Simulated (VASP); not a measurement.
## MnO: single point with PBEsol

The system is MnO.

```
Mn O
1.0
     3.02957   -1.75066    0.00000
     3.02957    1.75066    0.00000
    -2.02355    0.00000    2.86543
Mn O
1 1
Direct
  0.50020 0.50020 0.50067
  0.74980 0.74980 0.24934
```

| Quantity | Value |
| --- | --- |
| Program | VASP 6.6.1 |
| Task | single point |
| Functional | PBEsol |
| Potentials or basis | VASP PAW PBE potentials, release 64 (Mn_pv, O) |
| Cutoff | 520 eV |
| k mesh | 9 × 9 × 9 |
| Occupations | fermi-dirac, width 0.05 eV |
| Spin | collinear spin, ferromagnetic start |
| Starting moments | [4.0, 0.0] μB |

- Pressure: -12.7 GPa
- Largest force: 0.004 eV/Å
- Net moment: 5.00 μB per cell
- Site moments: Mn +4.45; O +0.16 μB
- Valence electrons inside the program's atomic spheres: Mn 11.29; O 4.93

Forces in eV/Å, atoms in the order of the input:
```
Mn   0.001  0.000 -0.004
O   -0.001  0.000  0.004
```

Stress tensor (GPa, compression positive):
```
-12.66   0.00   0.03
  0.00 -12.68   0.00
  0.03   0.00 -12.88
```

Levels at points of the mesh, in eV from the Fermi level:
Spin up:
```
           k point  band 9  band 10  band 11  band 12  band 13  band 14  band 15  band 16
(0.00, 0.00, 0.00)   -2.59    -1.38    -0.01    -0.01    -0.01    11.33    11.40    11.40
```
Spin down:
```csv
k point,band 5,band 6,band 7,band 8,band 9,band 10
"(0.00, 0.00, 0.00)",-3.98,-3.97,-3.96,0.00,1.72,1.73
```

Wall time 4.7 min on 1 thread of Intel(R) Xeon(R) Platinum 8259CL CPU @ 2.50GHz (Skylake/Cascade Lake) (shared host), peak memory 0.31 GiB.

Caveat: the cell stands under tension; the PAW data sets were made with another functional, which shifts forces and pressure a little; a cell with one magnetic atom can't hold antiferromagnetic order, which such compounds often take; semilocal functionals often make such compounds metallic where correlation or magnetic order opens a gap, which also shifts bond lengths.
